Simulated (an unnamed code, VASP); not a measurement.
# Ca: VASP beside the unnamed code

```
CELL_PARAMETERS angstrom
3.85260 0.00000 0.00000
-1.92630 3.33645 0.00000
0.00000 0.00000 6.33911
ATOMIC_POSITIONS crystal
Ca 0.33333 0.66667 0.25000
Ca 0.66667 0.33333 0.75000
```

Alike in both runs: functional PBEsol; k mesh 12 × 12 × 8; occupations gaussian, width 0.1 eV; no spin polarisation.

The unnamed code relaxed the structure, and its values are those at the end. VASP's run is a single point on that final structure, the one shown.

```csv
,VASP,unnamed code
version,VASP 6.6.1,unnamed code
potentials or method,"VASP PAW PBE potentials, release 64 (Ca_sv)","scalar-relativistic, plane waves, PAW"
plane-wave cutoff (eV),520,420
valence electrons in the cell,20,20
```

```tsv
	VASP	unnamed code	unnamed code less VASP
gap on the k mesh at the Fermi level (eV)	none	none	-
pressure (GPa)	0.0	0.0	-0.01
```

VASP's potentials were made for PBE, not for PBEsol. A gap of «none» marks a metal or a gap that the smearing closes. The functional is the same, so the differences come from potentials, cutoffs and numerics.

Cost of the runs:

|  | VASP | unnamed code |
| --- | --- | --- |
| wall time | not given | 15 s |
| run on | 1 core | 1 thread |
| processor | virtual AMD Turin | Intel Xeon Platinum 8488C (Sapphire Rapids) |
| launch command | `mpirun -np 1 vasp_std > vasp.out` | `dft run input.yaml --threads 1 --pin off --max-ram 2560MiB --backend cpu --events-out ev --progress --plain --runs-dir out` |

Each time is that of a single run on a host shared with other jobs, which can slow it. The unnamed code's time covers its whole relaxation, of 4 steps. The unnamed code was a development build.
